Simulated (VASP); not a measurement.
# NaSr2 (P-3m1) in VASP: single point with PBE

Aim: the single point of NaSr2 with PBE.

Program: VASP 6.6.1. These are calculated values, not measurements. Logs are shortened: lines on timing, memory, paths and dates and some standing lists are left out, and cuts for length are marked.

## 1. The cell of the first run

It takes space group P-3m1 (No. 164, trigonal). Conventional cell: a = 4.146 Å, b = 4.146 Å, c = 9.894 Å, α = 90.00°, β = 90.00°, γ = 120.00°. Na (site symmetry -3m) has 6 Sr at 4.01 Å and 6 Na at 4.15 Å within 5.3 Å. Within 5.3 Å of Sr (site symmetry 3m) lie 3 Na at 4.01 Å and 9 Sr at 4.15 to 4.22 Å.

The cell was generated, and may not be a known phase.

## 2. Single point, PBE

Input file INCAR:

```
  PREC = Accurate
  ENCUT = 500
  EDIFF = 1E-6
  ISMEAR = 0
  SIGMA = 0.2
  LREAL = False
  LASPH = True
  NELM = 120
  ALGO = Normal
  ISIF = 2
  LWAVE = False
  LCHARG = False
  GGA = PE
  NBANDS = 20
  GGA_COMPAT = False
```

Input file KPOINTS:

```
regular mesh
0
Gamma
  7 7 3
```

Input file POSCAR:

```
NaSr2
1.0
    4.1463054164      0.0000000000      0.0000000000
   -2.0731527082      3.5908058224      0.0000000000
    0.0000000000      0.0000000000      9.8943234356
Na Sr
1 2
Direct
    0.0000000000      0.0000000000      0.5000000000
    0.3333333333      0.6666666667      0.8246151498
    0.6666666667      0.3333333333      0.1753848502
```

Potentials or basis: VASP PAW PBE potentials, release 64 (Na_pv, Sr_sv).

Launch:

```sh
> cat potpaw_PBE.64/Na_pv/POTCAR potpaw_PBE.64/Sr_sv/POTCAR > POTCAR
> mpirun -np 1 vasp_std > vasp.out
```

OUTCAR:

```text
PREC = Accurate
   ENCUT = 500
   EDIFF = 1E-6
   ISMEAR = 0
   LREAL = False
   LASPH = True
   NELM = 120
   ISIF = 2
   GGA = PE

 ion  position               nearest neighbor table
   1  0.000  0.000  0.500-
   2  0.333  0.667  0.825-   3 4.22   3 4.22   3 4.22
   3  0.667  0.333  0.175-   2 4.22   2 4.22   2 4.22

  LATTYP: Found a hexagonal cell.
 ALAT       =     4.1463054164
 C/A-ratio  =     2.3862987508

  Lattice vectors:

 A1 = (   4.1463054164,   0.0000000000,   0.0000000000)
 A2 = (  -2.0731527082,   3.5908058224,   0.0000000000)
 A3 = (   0.0000000000,   0.0000000000,   9.8943234356)

Analysis of symmetry for initial positions (statically):
=====================================================================
 Subroutine PRICEL returns:
 Original cell was already a primitive cell.

 Routine SETGRP: Setting up the symmetry group for a
 hexagonal supercell.

 Subroutine GETGRP returns: Found 12 space group operations
 (whereof 12 operations were pure point group operations)
 out of a pool of 24 trial point group operations.

The static configuration has the point symmetry D_3d.

Analysis of symmetry for dynamics (positions and initial velocities):
=====================================================================
 Subroutine PRICEL returns:
 Original cell was already a primitive cell.

 Routine SETGRP: Setting up the symmetry group for a
 hexagonal supercell.

 Subroutine GETGRP returns: Found 12 space group operations
 (whereof 12 operations were pure point group operations)
 out of a pool of 24 trial point group operations.

The dynamic configuration has the point symmetry D_3d.

 Subroutine INISYM returns: Found 12 space group operations
 (whereof 12 operations are pure point group operations),
 and found     1 'primitive' translations

----------------------------------------------------------------------------------------

                                     Primitive cell

  volume of cell :     147.3124

  direct lattice vectors                    reciprocal lattice vectors
     4.146305416  0.000000000  0.000000000     0.241178567  0.139244511  0.000000000
    -2.073152708  3.590805822  0.000000000     0.000000000  0.278489022  0.000000000
     0.000000000  0.000000000  9.894323436     0.000000000  0.000000000  0.101068052

  length of vectors
     4.146305416  4.146305416  9.894323436     0.278489022  0.278489022  0.101068052

  position of ions in fractional coordinates (direct lattice)
     0.000000000  0.000000000  0.500000000
     0.333333333  0.666666667  0.824615150
     0.666666667  0.333333333  0.175384850

  ion indices of the primitive-cell ions
   primitive index   ion index
                 1           1
                 2           2
                 3           3

----------------------------------------------------------------------------------------

 KPOINTS: regular mesh

Automatic generation of k-mesh.
 Grid dimensions read from file:
 generate k-points for:    7    7    3

 Generating k-lattice:

  Cartesian coordinates                     Fractional coordinates (reciprocal lattice)
     0.034454081  0.019892073  0.000000000     0.142857143 -0.000000000  0.000000000
     0.000000000  0.039784146  0.000000000     0.000000000  0.142857143  0.000000000
     0.000000000  0.000000000  0.033689351     0.000000000  0.000000000  0.333333333

  Length of vectors
     0.039784146  0.039784146  0.033689351

  Shift w.r.t. Gamma in fractional coordinates (k-lattice)
     0.000000000  0.000000000  0.000000000

 Subroutine IBZKPT returns following result:
 ===========================================

 Found     20 irreducible k-points:

 Following reciprocal coordinates:
            Coordinates               Weight
  0.000000  0.000000  0.000000      1.000000
  0.142857  0.000000  0.000000      6.000000
  0.285714  0.000000  0.000000      6.000000
  0.428571  0.000000  0.000000      6.000000
  0.142857  0.142857  0.000000      6.000000
  0.285714  0.142857  0.000000     12.000000
[... 12 lines left out ...]
  0.428571  0.142857  0.333333     12.000000
  0.285714  0.285714  0.333333     12.000000
   k-points           NKPTS =     20   k-points in BZ     NKDIM =     20   number of bands    NBANDS=     20
   number of dos      NEDOS =    301   number of ions     NIONS =      3
   total plane-waves  NPLWV =  64800
   dimension x,y,z NGX =    30 NGY =   30 NGZ =   72
   dimension x,y,z NGXF=    60 NGYF=   60 NGZF=  144
   ions per type =               1   2
   NGX,Y,Z   is equivalent  to a cutoff of  12.03, 12.03, 12.10 a.u.
   NGXF,Y,Z  is equivalent  to a cutoff of  24.06, 24.06, 24.20 a.u.
 SYSTEM =  unknown system
   PREC   = accura    normal or accurate (medium, high low for compatibility)
   ISTART =      0    job   : 0-new  1-cont  2-samecut
   ICHARG =      2    charge: 1-file 2-atom 10-const
   ISPIN  =      1    spin polarized calculation?
   LNONCOLLINEAR =      F non collinear calculations
   LSORBIT =      F    spin-orbit coupling
   LASPH  =      T    aspherical Exc in radial PAW
   ENCUT  =  500.0 eV  36.75 Ry    6.06 a.u.   7.56  7.56 18.04*2*pi/ulx,y,z
   NELM   =    120;   NELMIN=  2; NELMDL= -5     # of ELM steps
   EDIFF  = 0.1E-05   stopping-criterion for ELM
   LREAL  =      F    real-space projection
[... 7 lines left out ...]
   TEBEG  =    0.0;   TEEND  =   0.0 temperature during run
   PSTRESS=    0.0 pullay stress
   NELECT =      27.0000    total number of electrons
   NUPDOWN=      -1.0000    fix difference up-down
   EMIN   =  10.00;   EMAX   =-10.00  energy-range for DOS
   EFERMI =   0.00;   METHOD = LEGACY
   ISMEAR =     0;   SIGMA  =   0.20  broadening in eV -4-tet -1-fermi 0-gaus
   EFERMI_NEDOS =   21; number of points for ismear=-14 and -15
   IALGO  =     38    algorithm
   IMIX   =      4    mixing-type and parameters
     AMIX     =   0.40;   BMIX     =  1.00
     AMIX_MAG =   1.60;   BMIX_MAG =  1.00
  volume/ion in A,a.u.               =      49.10       331.37
  Fermi-wavevector in a.u.,A,eV,Ry     =   0.929929  1.757310 11.765874  0.864767
  Thomas-Fermi vector in A             =   2.056263
   LORBIT       =      0    0 simple, 1 ext, 2 COOP (PROOUT), +10 PAW based schemes
   GGA     = PE    functional components
   LHFCALC =     F    Hartree Fock is set to
   AEXX    =    0.0000 exact exchange contribution
   IVDW    =     0    specifies the selected vdW correction
   LEPSILON=     F    determine dielectric tensor
   LRPA    =     F    only Hartree local field effects (RPA)
 non-spin polarized calculation
 Gauss-broadening in eV      SIGMA  =   0.20
  energy-cutoff  :      500.00
  volume of cell :      147.31
 maximum number of plane-waves:      3775
 NGX is ok and might be reduce to    30

 number of electron      27.0000003 magnetization

 Free energy of the ion-electron system (eV)
  ---------------------------------------------------
  ext. energy  EPLUGINS =         0.00000000
  ---------------------------------------------------
  free energy    TOTEN  =        -4.47942762 eV

  energy without entropy =       -4.42932926  energy(sigma->0) =       -4.45437844

 E-fermi :   1.2184     XC(G=0):  -7.1150

 val. band max:        1.1500182957   @ k =   0.2857   0.0000   0.3333
 cond. band min:       1.2353459362   @ k =   0.4286   0.0000   0.3333
 fundamental gap:      0.0853276404
 Fermi energy:         1.2184498166

 k-point     1 :       0.0000    0.0000    0.0000
  band No.  band energies     occupation
      1     -35.3762      2.00000
      2     -35.3680      2.00000
      3     -23.5215      2.00000
      4     -23.5069      2.00000
      5     -23.5069      2.00000
      6     -17.4297      2.00000
[... 12 lines left out ...]
     19       3.7841      0.00000
     20       3.7841      0.00000

 k-point     2 :       0.1429    0.0000    0.0000
  band No.  band energies     occupation
      1     -35.3732      2.00000
      2     -35.3657      2.00000
      3     -23.5212      2.00000
      4     -23.5086      2.00000
      5     -23.5073      2.00000
      6     -17.4207      2.00000
[... 12 lines left out ...]
     19       3.9016      0.00000
     20       4.0492      0.00000

 k-point     3 :       0.2857    0.0000    0.0000
  band No.  band energies     occupation
      1     -35.3664      2.00000
      2     -35.3609      2.00000
      3     -23.5207      2.00000
      4     -23.5123      2.00000
      5     -23.5083      2.00000
      6     -17.4111      2.00000
[... 12 lines left out ...]
     19       3.8462      0.00000
     20       4.1420      0.00000

 k-point     4 :       0.4286    0.0000    0.0000
  band No.  band energies     occupation
      1     -35.3605      2.00000
      2     -35.3573      2.00000
      3     -23.5204      2.00000
      4     -23.5152      2.00000
      5     -23.5090      2.00000
      6     -17.4643      2.00000
[... 12 lines left out ...]
     19       3.3411      0.00000
     20       3.9459      0.00000

 k-point     5 :       0.1429    0.1429    0.0000
  band No.  band energies     occupation
      1     -35.3683      2.00000
      2     -35.3622      2.00000
      3     -23.5209      2.00000
      4     -23.5110      2.00000
      5     -23.5082      2.00000
      6     -17.4088      2.00000
[... 12 lines left out ...]
     19       4.0489      0.00000
     20       4.1924      0.00000
[... 261 lines left out ...]
      6     -17.4334      2.00000
[... 12 lines left out ...]
     19       3.6521      0.00000
     20       3.8664      0.00000

 k-point    18 :      -0.1429    0.4286    0.3333
  band No.  band energies     occupation
      1     -35.3619      2.00000
      2     -35.3581      2.00000
      3     -23.5204      2.00000
      4     -23.5138      2.00000
      5     -23.5095      2.00000
      6     -17.4334      2.00000
[... 12 lines left out ...]
     19       3.4336      0.00000
     20       4.0112      0.00000

 k-point    19 :       0.4286    0.1429    0.3333
  band No.  band energies     occupation
      1     -35.3587      2.00000
      2     -35.3566      2.00000
      3     -23.5203      2.00000
      4     -23.5151      2.00000
      5     -23.5101      2.00000
      6     -17.4614      2.00000
[... 12 lines left out ...]
     19       3.4963      0.00000
     20       3.7982      0.00000

 k-point    20 :       0.2857    0.2857    0.3333
  band No.  band energies     occupation
      1     -35.3578      2.00000
      2     -35.3563      2.00000
      3     -23.5202      2.00000
      4     -23.5139      2.00000
      5     -23.5117      2.00000
      6     -17.4338      2.00000
[... 12 lines left out ...]
     19       3.4836      0.00000
     20       3.6381      0.00000

------------------------ aborting loop because EDIFF is reached ----------------------------------------

  FORCE on cell =-STRESS in cart. coord.  units (eV):
  Direction    XX          YY          ZZ          XY          YZ          ZX
  --------------------------------------------------------------------------------------
  -------------------------------------------------------------------------------------
  Total        0.3876624      0.3876624      0.3097886      0.0000000      0.0000000      0.0000000
  in kB        4.2162364      4.2162364      3.3692771      0.0000000      0.0000000      0.0000000
  external PRESSURE =       3.9339166 kB  Pullay stress =       0.0000000 kB

 VOLUME and BASIS-vectors are now :
 -----------------------------------------------------------------------------
  energy-cutoff  :      500.00
  volume of cell :      147.31
      direct lattice vectors                 reciprocal lattice vectors
     4.146305416  0.000000000  0.000000000     0.241178567  0.139244511  0.000000000
    -2.073152708  3.590805822  0.000000000     0.000000000  0.278489022  0.000000000
     0.000000000  0.000000000  9.894323436     0.000000000  0.000000000  0.101068052

 POSITION                                       TOTAL-FORCE (eV/Angst)
 -----------------------------------------------------------------------------------
      0.00000      0.00000      4.94716        -0.000000      0.000000      0.000000
     -0.00000      2.39387      8.15901        -0.000000      0.000000      0.004438
      2.07315      1.19694      1.73531         0.000000     -0.000000     -0.004438
 -----------------------------------------------------------------------------------
    total drift:                               -0.000000      0.000000      0.000000

  FREE ENERGIE OF THE ION-ELECTRON SYSTEM (eV)
  ---------------------------------------------------
  free  energy   TOTEN  =        -4.4794276183 eV

  energy  without entropy=       -4.4293292578  energy(sigma->0) =       -4.45437844
```

It took 38 s on 1 thread of Intel Xeon 8481C, shared host; peak memory 0.26 GiB.

What came out:

* Free energy: -4.4794 eV
* Pressure: 0.4 GPa
* Largest force: 0.004 eV/Å
* Band gap on the k mesh: zero (an odd number of electrons rules out a gap without spin polarisation)

Forces on the atoms (eV/Å):
```
Na   0.000  0.000  0.000
Sr   0.000  0.000  0.004
Sr   0.000  0.000 -0.004
```

Levels at points of the mesh, in eV from the Fermi level:
```
           k point  band 10  band 11  band 12  band 13  band 14  band 15  band 16  band 17  band 18  band 19
(0.00, 0.00, 0.00)   -18.47   -18.47    -3.54    -2.10    -1.51     1.11     1.37     2.42     2.42     2.57
```

The gap in the log of VASP goes by the Fermi energy; the results here count the filled bands.